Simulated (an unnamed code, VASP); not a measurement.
## One calculation of HPt6, two programs

The input INCAR:

```
ALGO     = Normal         # electronic algorithm
DIPOL    = 0.5 0.5 0.287
EDIFF    = 1E-7           # SCF threshold, eV
ENCUT    = 520            # plane-wave cutoff, eV
GGA      = PE             # functional
IDIPOL   = 3            
ISIF     = 2              # what is computed and relaxed
ISMEAR   = 0              # smearing method
LASPH    = T              # aspherical terms in the spheres
LCHARG   = F              # write CHGCAR
LDIPOL   = T            
LREAL    = F              # projectors in reciprocal space
LWAVE    = F              # write WAVECAR
NBANDS   = 74             # bands
NELM     = 60             # most SCF steps
PREC     = Accurate       # precision mode
SIGMA    = 0.1            # smearing width, eV
```

Contents of KPOINTS:

```
k-points
0
Gamma
  5 5 1
```

POSCAR

```
HPt6
1.0
    5.6143281343      0.0000000000      0.0000000000
    0.0000000000      5.6143281343      0.0000000000
    0.0000000000      0.0000000000     21.8513792319
Pt H
12 2
Direct
    0.2500000000      0.2500000000      0.1830548066
    0.2500000000      0.7500000000      0.1830548066
    0.7500000000      0.2500000000      0.1830548066
    0.7500000000      0.7500000000      0.1830548066
    0.0000000000      0.0000000000      0.2712126041
    0.0000000000      0.5000000000      0.2712126041
    0.5000000000      0.0000000000      0.2712126041
    0.5000000000      0.5000000000      0.2712126041
    0.2500000000      0.2500000000      0.3593081768
    0.2500000000      0.7500000000      0.3593081768
    0.7500000000      0.2500000000      0.3593081768
    0.7500000000      0.7500000000      0.3593081768
   -0.2360033059      0.0000000000      0.3799018425
    0.2360033059      0.0000000000      0.3799018425
```

Input for the unnamed code:

```yaml
crystal:
  lattice:
    - [5.6143281343, 0.0, 0.0]
    - [0.0, 5.6143281343, 0.0]
    - [0.0, 0.0, 21.8513792319]
  atoms:
    - { symbol: Pt, position: [0.25, 0.25, 0.1830548066] }
    - { symbol: Pt, position: [0.25, 0.75, 0.1830548066] }
    - { symbol: Pt, position: [0.75, 0.25, 0.1830548066] }
    - { symbol: Pt, position: [0.75, 0.75, 0.1830548066] }
    - { symbol: Pt, position: [0.0, 0.0, 0.2712126041] }
    - { symbol: Pt, position: [0.0, 0.5, 0.2712126041] }
    - { symbol: Pt, position: [0.5, 0.0, 0.2712126041] }
    - { symbol: Pt, position: [0.5, 0.5, 0.2712126041] }
    - { symbol: Pt, position: [0.25, 0.25, 0.3593081768] }
    - { symbol: Pt, position: [0.25, 0.75, 0.3593081768] }
    - { symbol: Pt, position: [0.75, 0.25, 0.3593081768] }
    - { symbol: Pt, position: [0.75, 0.75, 0.3593081768] }
    - { symbol: H, position: [-0.2360033059, 0.0, 0.3799018425] }
    - { symbol: H, position: [0.2360033059, 0.0, 0.3799018425] }
basis:
  ecutwfc: 420
kpoints:
  mp_grid: { grid: [5, 5, 1] }
hamiltonian:
  xc: pbe
  pseudopotentials: { kind: paw, paw: { folder: soft_1 } }
scf:
  occupations: { method: gaussian, width: 0.1 }
output:
  forces: true
  eigenvalues: true
efield:
  axis: 3
  dipole_correction: true
  ramp_width: 0.04
```

Alike in both runs: task single point; functional PBE; k mesh 5 × 5 × 1; occupations gaussian, width 0.1 eV; no spin polarisation.

|  | VASP | unnamed code |
| --- | --- | --- |
| version | VASP 6.6.1 | unnamed code |
| potentials or method | VASP PAW PBE potentials, release 64 (Pt, H) | scalar-relativistic, plane waves, PAW |
| plane-wave cutoff (eV) | 520 | 420 |
| valence electrons in the cell | 122 | 218 |

The unnamed code gave:

| Item | Value |
| --- | --- |
| gap on the k mesh at the Fermi level (eV) | none |
| rms of the force components (eV/Å) | 1.612 |

Task: What did VASP give for the same quantities?

Result: gap on the k mesh at the Fermi level (eV): none; rms of the force components (eV/Å): 1.642.

Atom by atom the forces differ by 0.032 eV/Å (rms over components). A gap of «none» marks a metal or a gap that the smearing closes. The functional is the same, so the differences come from potentials, cutoffs and numerics. VASP's potentials hold 122 valence electrons a cell and the unnamed code's 218, so a difference there can come from the potentials and not from the codes.

Spin-orbit coupling is off throughout.

Time and hardware:

|  | unnamed code | VASP |
| --- | --- | --- |
| wall time | 66 s | not given |
| run on | 4 threads | 1 core |
| processor | Arm Neoverse N1 | AMD EPYC 9R45 (Zen 5) |
| launch command | `dft run input.yaml --threads 4 --pin off --max-ram 12288MiB --backend cpu --events-out ev --progress --plain --runs-dir out` | `mpirun -np 1 vasp_std > vasp.out` |

Each run was timed once on a host shared with other jobs, which can slow it. A time includes anything else that the run computed. The unnamed code was a development build.
